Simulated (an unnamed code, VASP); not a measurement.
**Two plane-wave programs on Zr3TiC4**

INCAR

```
SYSTEM = Zr3TiC4
PREC = Accurate
ENCUT = 520
EDIFF = 1E-7
ISMEAR = 0
SIGMA = 0.2
LREAL = .False.
LASPH = .True.
NELM = 100
ALGO = Normal
ISIF = 2
LWAVE = .False.
LCHARG = .True.
GGA = PE
LELF = .True.
LVHAR = .True.
NBANDS = 42
```

Contents of KPOINTS:

```
regular mesh
0
Gamma
  6 4 4
  0 0 0
```

The input POSCAR:

```
Zr3TiC4
1.0
    0.0000000000      0.0000000000      3.2755686030
    3.2688528049     -4.6215224853      0.0000000000
    3.2688528049      4.6215224853      0.0000000000
Zr Ti C
3 1 4
Direct
    0.0000000000      0.5000000000      0.5000000000
    0.5000000000      0.5000000000      0.0000000000
    0.5000000000      0.0000000000      0.5000000000
    0.0000000000      0.0000000000      0.0000000000
    0.0000000000      0.7548179297      0.2451820703
    0.5000000000      0.7596579960      0.7596579960
    0.5000000000      0.2403420040      0.2403420040
    0.0000000000      0.2451820703      0.7548179297
```

Input for the unnamed code:

```yaml
crystal:
  lattice:
    - [0.0, 0.0, 3.275568603]
    - [3.2688528049, -4.6215224853, 0.0]
    - [3.2688528049, 4.6215224853, 0.0]
  atoms:
    - { symbol: Zr, position: [0.0, 0.5, 0.5] }
    - { symbol: Zr, position: [0.5, 0.5, 0.0] }
    - { symbol: Zr, position: [0.5, 0.0, 0.5] }
    - { symbol: Ti, position: [0.0, 0.0, 0.0] }
    - { symbol: C, position: [0.0, 0.7548179297, 0.2451820703] }
    - { symbol: C, position: [0.5, 0.759657996, 0.759657996] }
    - { symbol: C, position: [0.5, 0.240342004, 0.240342004] }
    - { symbol: C, position: [0.0, 0.2451820703, 0.7548179297] }
basis:
  ecutwfc: 420
kpoints:
  mp_grid: { grid: [6, 4, 4] }
hamiltonian:
  xc: pbe
scf:
  occupations: { method: gaussian, width: 0.2 }
  lower_state_search: "off"
output:
  forces: true
  stress: true
  eigenvalues: true
```

Alike in both runs: task single point; functional PBE; k mesh 6 × 4 × 4; occupations gaussian, width 0.2 eV; no spin polarisation.

|  | VASP | unnamed code |
| --- | --- | --- |
| version | VASP 6.6.1 | unnamed code |
| potentials or method | VASP PAW PBE potentials, release 64 (Zr_sv, Ti_sv, C) | scalar-relativistic, plane waves, PAW |
| plane-wave cutoff (eV) | 520 | 420 |
| valence electrons in the cell | 64 | 64 |

The unnamed code gave:

| Quantity | Value |
| --- | --- |
| gap on the k mesh at the Fermi level (eV) | none |
| pressure (GPa) | -0.1 |
| traceless stress, the component that is largest in VASP (GPa) | -0.23 |
| rms of the force components (eV/Å) | 0.004 |

Q: Which values does VASP return?

A: gap on the k mesh at the Fermi level (eV): none; pressure (GPa): 0.2; traceless stress, the component that is largest in VASP (GPa): -0.23; rms of the force components (eV/Å): 0.004.

Atom by atom the forces differ by 0.000 eV/Å (rms over components). A gap of «none» marks a metal or a gap that the smearing closes. With one functional, cell and mesh, what is left measures potentials, basis and numerics.

Run times:

|  | unnamed code | VASP |
| --- | --- | --- |
| wall time | 12 s | not given |
| run on | 1 thread | 1 core |
| processor | Intel Xeon at 2.5 GHz (Skylake/Cascade Lake) | Intel Xeon 6975P-C (Granite Rapids) |
| launch command | `dft run input.yaml --threads 1 --pin off --max-ram 2560MiB --backend cpu --events-out ev --progress --plain --runs-dir out` | `mpirun -np 1 vasp_std > vasp.out` |

Each run was timed once on a host shared with other jobs, which can slow it. A run may also have computed things that aren't shown. The unnamed code was a development build. These times show the scale of the cost.
